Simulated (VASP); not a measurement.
The system is Zn4Se3S.

```
CELL_PARAMETERS angstrom
3.99922 0.00000 0.00000
-1.99961 3.46343 0.00000
0.00000 0.00000 13.10579
ATOMIC_POSITIONS crystal
Zn 0.00000 0.00000 0.00806
Zn 0.00000 0.00000 0.49785
Zn 0.33333 0.66667 0.24228
Zn 0.66667 0.33333 0.75262
Se 0.00000 0.00000 0.68684
Se 0.33333 0.66667 0.43233
Se 0.66667 0.33333 0.94206
S 0.00000 0.00000 0.18797
```

Base run:

```yaml
Program: VASP 6.6.1
Functional: PBE
Potentials_or_basis: VASP PAW PBE potentials, release 64 (Zn, Se, S)
Cutoff: 500 eV
k_mesh: 12 × 12 × 2
Occupations: gaussian, width 0.02 eV
Spin: no spin polarisation
```

Its results: band gap on the k mesh 1.23 eV; pressure 0.2 GPa; largest force 0.008 eV/Å.

**Question.** The run is repeated on the same cell with these changes: functional from PBE to PBEsol. What comes out?

**Answer.** Band gap on the k mesh 1.12 eV; pressure -2.9 GPa; largest force 0.026 eV/Å.

PBEsol binds more tightly than PBE, so the same cell stands under less pressure.

Caveats: the PAW data sets were made with another functional, which shifts forces and pressure a little (at least some runs).

Wall time of the runs with 8 atoms in the input: PBEsol single point, 8.7 min; PBE single point, 9.5 min. They ran on one MPI rank of virtual AMD Turin. Launch command: `mpirun -np 1 vasp_std > vasp.out`. This isn't a like-for-like benchmark. The hosts were shared, so the times are rough.
